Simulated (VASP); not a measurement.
# BaFeO3 (Pm-3m) in VASP: single point with LDA

Aim: the single point of BaFeO3 with LDA.

All numbers are computed with VASP 6.6.1; they aren't measurements. Logs are shortened: lines on timing, memory, paths and dates and some standing lists are left out, and cuts for length are marked.

## 1. The cell of the first run

It takes space group Pm-3m (No. 221, cubic). The conventional cell has a = 3.840 Å, b = 3.840 Å, c = 3.840 Å, α = 90.00°, β = 90.00°, γ = 90.00°. Ba (site symmetry m-3m) has 12 O at 2.72 Å and 8 Fe at 3.33 Å within 3.6 Å. Fe (site symmetry m-3m) has 6 O at 1.92 Å within 2.5 Å. Within 2.5 Å of O (site symmetry 4/mmm) lie 2 Fe at 1.92 Å.

## 2. Single point, LDA, collinear spin, ferromagnetic start

File INCAR:

```
SYSTEM = BaFeO3
  PREC = Accurate
  ENCUT = 520
  EDIFF = 1E-6
  ISMEAR = -1
  SIGMA = 0.1
  LREAL = .FALSE.
  LASPH = .TRUE.
  NELM = 150
  ALGO = Normal
  ISIF = 2
  LWAVE = .FALSE.
  LCHARG = .TRUE.
  ISPIN = 2
  MAGMOM = 0 2.4 0 0 0
  LORBIT = 11
  LMAXMIX = 4
  LELF = .TRUE.
  LVHAR = .TRUE.
  NBANDS = 30
```

File KPOINTS:

```
Automatic mesh
0
G
  8 8 8
  0 0 0
```

File POSCAR:

```
BaFeO3
1.0
    3.8398020487      0.0000000000      0.0000000000
    0.0000000000      3.8398020487      0.0000000000
    0.0000000000      0.0000000000      3.8398020487
Ba Fe O
1 1 3
Direct
    0.0000000000      0.0000000000      0.0000000000
    0.5000000000      0.5000000000      0.5000000000
    0.5000000000      0.5000000000      0.0000000000
    0.0000000000      0.5000000000      0.5000000000
    0.5000000000      0.0000000000      0.5000000000
```

Potentials or basis: VASP PAW LDA potentials, release 64 (Ba_sv, Fe, O).

The run is started by

```sh
$ cat potpaw_LDA.64/Ba_sv/POTCAR potpaw_LDA.64/Fe/POTCAR potpaw_LDA.64/O/POTCAR > POTCAR
$ mpirun -np 1 vasp_std > vasp.out
```

OUTCAR:

```text
SYSTEM = BaFeO3
   PREC = Accurate
   ENCUT = 520
   EDIFF = 1E-6
   ISMEAR = -1
   LREAL = .FALSE.
   LASPH = .TRUE.
   NELM = 150
   ISIF = 2
   ISPIN = 2
   LORBIT = 11

 ion  position               nearest neighbor table
   1  0.000  0.000  0.000-   3 2.72   4 2.72   5 2.72   4 2.72   5 2.72   3 2.72   4 2.72   4 2.72
                             3 2.72   5 2.72   5 2.72   3 2.72   2 3.33   2 3.33   2 3.33   2 3.33
   2  0.500  0.500  0.500-   3 1.92   4 1.92   5 1.92   3 1.92   5 1.92   4 1.92   1 3.33   1 3.33
                             1 3.33   1 3.33   1 3.33   1 3.33   1 3.33   1 3.33
   3  0.500  0.500  0.000-   2 1.92   2 1.92   1 2.72   1 2.72   1 2.72   1 2.72
   4  0.000  0.500  0.500-   2 1.92   2 1.92   1 2.72   1 2.72   1 2.72   1 2.72
   5  0.500  0.000  0.500-   2 1.92   2 1.92   1 2.72   1 2.72   1 2.72   1 2.72

  LATTYP: Found a simple cubic cell.
 ALAT       =     3.8398020487

  Lattice vectors:

 A1 = (   3.8398020487,   0.0000000000,   0.0000000000)
 A2 = (   0.0000000000,   3.8398020487,   0.0000000000)
 A3 = (   0.0000000000,   0.0000000000,   3.8398020487)

Analysis of symmetry for initial positions (statically):
=====================================================================
 Subroutine PRICEL returns:
 Original cell was already a primitive cell.

 Routine SETGRP: Setting up the symmetry group for a
 simple cubic supercell.

 Subroutine GETGRP returns: Found 48 space group operations
 (whereof 48 operations were pure point group operations)
 out of a pool of 48 trial point group operations.

The static configuration has the point symmetry O_h .

Analysis of symmetry for dynamics (positions and initial velocities):
=====================================================================
 Subroutine PRICEL returns:
 Original cell was already a primitive cell.

 Routine SETGRP: Setting up the symmetry group for a
 simple cubic supercell.

 Subroutine GETGRP returns: Found 48 space group operations
 (whereof 48 operations were pure point group operations)
 out of a pool of 48 trial point group operations.

The dynamic configuration has the point symmetry O_h .

Analysis of structural, dynamic, and magnetic symmetry:
=====================================================================
 Subroutine PRICEL returns:
 Original cell was already a primitive cell.

 Routine SETGRP: Setting up the symmetry group for a
 simple cubic supercell.

 Subroutine GETGRP returns: Found 48 space group operations
 (whereof 48 operations were pure point group operations)
 out of a pool of 48 trial point group operations.

The overall configuration has the point symmetry O_h .

 Subroutine INISYM returns: Found 48 space group operations
 (whereof 48 operations are pure point group operations),
 and found     1 'primitive' translations

----------------------------------------------------------------------------------------

                                     Primitive cell

  volume of cell :      56.6143

  direct lattice vectors                    reciprocal lattice vectors
     3.839802049  0.000000000  0.000000000     0.260430092  0.000000000  0.000000000
     0.000000000  3.839802049  0.000000000     0.000000000  0.260430092  0.000000000
     0.000000000  0.000000000  3.839802049     0.000000000  0.000000000  0.260430092

  length of vectors
     3.839802049  3.839802049  3.839802049     0.260430092  0.260430092  0.260430092

  position of ions in fractional coordinates (direct lattice)
     0.000000000  0.000000000  0.000000000
     0.500000000  0.500000000  0.500000000
     0.500000000  0.500000000  0.000000000
     0.000000000  0.500000000  0.500000000
     0.500000000  0.000000000  0.500000000

  ion indices of the primitive-cell ions
   primitive index   ion index
                 1           1
                 2           2
                 3           3
                 4           4
                 5           5

----------------------------------------------------------------------------------------

 KPOINTS: Automatic mesh

[... 24 lines left out ...]
  0.000000  0.000000  0.000000      1.000000
  0.125000  0.000000  0.000000      6.000000
  0.250000  0.000000  0.000000      6.000000
  0.375000  0.000000  0.000000      6.000000
  0.500000  0.000000  0.000000      3.000000
  0.125000  0.125000  0.000000     12.000000
[... 16 lines left out ...]
  0.375000  0.375000  0.125000     24.000000
  0.500000  0.375000  0.125000     24.000000
 [... further k-points ...]
   k-points           NKPTS =     35   k-points in BZ     NKDIM =     35   number of bands    NBANDS=     30
   number of dos      NEDOS =    301   number of ions     NIONS =      5
   total plane-waves  NPLWV =  27000
   dimension x,y,z NGX =    30 NGY =   30 NGZ =   30
   dimension x,y,z NGXF=    60 NGYF=   60 NGZF=   60
   ions per type =               1   1   3
   NGX,Y,Z   is equivalent  to a cutoff of  12.99, 12.99, 12.99 a.u.
   NGXF,Y,Z  is equivalent  to a cutoff of  25.98, 25.98, 25.98 a.u.
 SYSTEM =  BaFeO3
   PREC   = accura    normal or accurate (medium, high low for compatibility)
   ISTART =      0    job   : 0-new  1-cont  2-samecut
   ICHARG =      2    charge: 1-file 2-atom 10-const
   ISPIN  =      2    spin polarized calculation?
   LNONCOLLINEAR =      F non collinear calculations
   LSORBIT =      F    spin-orbit coupling
   LASPH  =      T    aspherical Exc in radial PAW
   ENCUT  =  520.0 eV  38.22 Ry    6.18 a.u.   7.14  7.14  7.14*2*pi/ulx,y,z
   NELM   =    150;   NELMIN=  2; NELMDL= -5     # of ELM steps
   EDIFF  = 0.1E-05   stopping-criterion for ELM
   LREAL  =      F    real-space projection
   EDIFFG = 0.1E-04   stopping-criterion for IOM
   NSW    =      0    number of steps for IOM
   IBRION =     -1    ionic relax: 0-MD 1-quasi-New 2-CG
   NFREE  =      0    steps in history (QN), initial steepest desc. (CG)
   ISIF   =      2    stress and relaxation
   ISYM   =      2    0-nonsym 1-usesym 2-fastsym
   POTIM  = 0.5000    time-step for ionic-motion
   TEBEG  =    0.0;   TEEND  =   0.0 temperature during run
   PSTRESS=    0.0 pullay stress
   NELECT =      36.0000    total number of electrons
   NUPDOWN=      -1.0000    fix difference up-down
   EMIN   =  10.00;   EMAX   =-10.00  energy-range for DOS
   EFERMI =   0.00;   METHOD = LEGACY
   ISMEAR =    -1;   SIGMA  =   0.10  broadening in eV -4-tet -1-fermi 0-gaus
   EFERMI_NEDOS =   21; number of points for ismear=-14 and -15
   IALGO  =     38    algorithm
   IMIX   =      4    mixing-type and parameters
     AMIX     =   0.40;   BMIX     =  1.00
     AMIX_MAG =   1.60;   BMIX_MAG =  1.00
  volume/ion in A,a.u.               =      11.32        76.41
  Fermi-wavevector in a.u.,A,eV,Ry     =   1.407776  2.660311 26.964471  1.981833
  Thomas-Fermi vector in A             =   2.530001
   LORBIT       =     11    0 simple, 1 ext, 2 COOP (PROOUT), +10 PAW based schemes
   GGA     = CA    functional components
   LHFCALC =     F    Hartree Fock is set to
   AEXX    =    0.0000 exact exchange contribution
   IVDW    =     0    specifies the selected vdW correction
   LEPSILON=     F    determine dielectric tensor
   LRPA    =     F    only Hartree local field effects (RPA)
 spin polarized calculation
  energy-cutoff  :      520.00
  volume of cell :       56.61
 maximum number of plane-waves:      1568
 NGX is ok and might be reduce to    30

 number of electron      36.0000020 magnetization       3.2697439

 Free energy of the ion-electron system (eV)
  ---------------------------------------------------
  ext. energy  EPLUGINS =         0.00000000
  ---------------------------------------------------
  free energy    TOTEN  =       -38.57389246 eV

  energy without entropy =      -38.52214980  energy(sigma->0) =      -38.54802113

 E-fermi :   3.7556     XC(G=0): -12.2748

 val. band max:        3.7251908638   @ k =   0.5000   0.2500   0.1250
 cond. band min:       3.7607606467   @ k =   0.3750   0.2500   0.1250
 fundamental gap:      0.0355697829
 Fermi energy:         3.7555926270

 spin component 1

 k-point     1 :       0.0000    0.0000    0.0000
  band No.  band energies     occupation
      1     -21.1978      1.00000
      2     -14.2987      1.00000
      3     -13.2312      1.00000
      4     -13.2312      1.00000
      5      -6.4846      1.00000
      6      -6.4846      1.00000
[... 781 lines left out ...]
     29      17.7076      0.00000
     30      17.7619      0.00000

 [... further k-points ...]

 spin component 2

 k-point     1 :       0.0000    0.0000    0.0000
  band No.  band energies     occupation
      1     -21.1638      1.00000
      2     -14.0073      1.00000
      3     -12.8845      1.00000
      4     -12.8845      1.00000
      5      -6.4293      1.00000
      6      -6.4293      1.00000
[... 781 lines left out ...]
     29      17.8567      0.00000
     30      18.0650      0.00000

 [... further k-points ...]

------------------------ aborting loop because EDIFF is reached ----------------------------------------

  FORCE on cell =-STRESS in cart. coord.  units (eV):
  Direction    XX          YY          ZZ          XY          YZ          ZX
  --------------------------------------------------------------------------------------
  -------------------------------------------------------------------------------------
  Total        0.9439014      0.9439014      0.9439014     -0.0000000     -0.0000000      0.0000000
  in kB       26.7122633     26.7122633     26.7122633     -0.0000000     -0.0000000      0.0000000
  external PRESSURE =      26.7122633 kB  Pullay stress =       0.0000000 kB

 VOLUME and BASIS-vectors are now :
 -----------------------------------------------------------------------------
  energy-cutoff  :      520.00
  volume of cell :       56.61
      direct lattice vectors                 reciprocal lattice vectors
     3.839802049  0.000000000  0.000000000     0.260430092  0.000000000  0.000000000
     0.000000000  3.839802049  0.000000000     0.000000000  0.260430092  0.000000000
     0.000000000  0.000000000  3.839802049     0.000000000  0.000000000  0.260430092

 POSITION                                       TOTAL-FORCE (eV/Angst)
 -----------------------------------------------------------------------------------
      0.00000      0.00000      0.00000         0.000000      0.000000      0.000000
      1.91990      1.91990      1.91990         0.000000      0.000000      0.000000
      1.91990      1.91990      0.00000         0.000000      0.000000      0.000000
      0.00000      1.91990      1.91990         0.000000      0.000000      0.000000
      1.91990      0.00000      1.91990         0.000000      0.000000      0.000000
 -----------------------------------------------------------------------------------
    total drift:                                0.000000      0.000000     -0.000000

  FREE ENERGIE OF THE ION-ELECTRON SYSTEM (eV)
  ---------------------------------------------------
  free  energy   TOTEN  =       -38.5738924642 eV

  energy  without entropy=      -38.5221498029  energy(sigma->0) =      -38.54802113

 total charge

# of ion       s       p       d       tot
------------------------------------------
    1        2.014   5.652   0.419   8.085
    2        0.426   0.689   6.099   7.213
    3        1.558   3.413   0.000   4.971
    4        1.558   3.413   0.000   4.971
    5        1.558   3.413   0.000   4.971
--------------------------------------------------
tot          7.113  16.580   6.517  30.210

 magnetization (x)

# of ion       s       p       d       tot
------------------------------------------
    1        0.002   0.017   0.012   0.031
    2        0.011   0.011   2.526   2.547
    3        0.009   0.160   0.000   0.169
    4        0.009   0.160   0.000   0.169
    5        0.009   0.160   0.000   0.169
--------------------------------------------------
tot          0.041   0.508   2.538   3.086
```

It took 57 s on 1 thread of Intel Xeon 6975P-C (Granite Rapids), shared host; peak memory 0.23 GiB.

Results:

| Item | Value |
| --- | --- |
| Free energy | -38.5739 eV |
| Pressure | 2.7 GPa |
| Net moment | 3.27 μB per cell |
| Site moments | Ba +0.03; Fe +2.55; O +0.17 μB |
| Valence electrons inside the program's atomic spheres | Ba 8.09; Fe 7.21; O 4.97 |

Levels at points of the mesh, in eV from the Fermi level:
Spin up:
```csv
k point,band 18,band 19,band 20,band 21,band 22,band 23
"(0.00, 0.00, 0.00)",-1.82,-0.87,-0.87,-0.87,4.60,4.60
"(0.50, 0.00, 0.00)",-1.81,-0.58,-0.58,0.74,6.91,7.74
"(0.50, 0.50, 0.00)",-1.01,-0.96,-0.70,2.85,8.05,8.20
"(0.50, 0.50, 0.50)",-0.22,-0.22,2.86,2.86,6.69,6.69
```
Spin down:
```csv
k point,band 13,band 14,band 15,band 16,band 17,band 18,band 19,band 20
"(0.00, 0.00, 0.00)",-1.72,-0.80,-0.80,-0.80,-0.55,-0.55,-0.55,0.44
"(0.50, 0.00, 0.00)",-2.70,-2.60,-1.53,-1.53,-0.73,0.45,1.01,1.01
"(0.50, 0.50, 0.00)",-3.48,-1.23,-1.23,-0.56,0.87,0.87,1.01,1.30
"(0.50, 0.50, 0.50)",-2.97,-0.46,-0.46,-0.46,1.50,1.50,1.50,4.37
```

Caveat: spin-orbit coupling is left out, which moves the levels of the heavy elements; a cell with one magnetic atom can't hold antiferromagnetic order, which such compounds often take; semilocal functionals often make such compounds metallic where correlation or magnetic order opens a gap, which also shifts bond lengths.
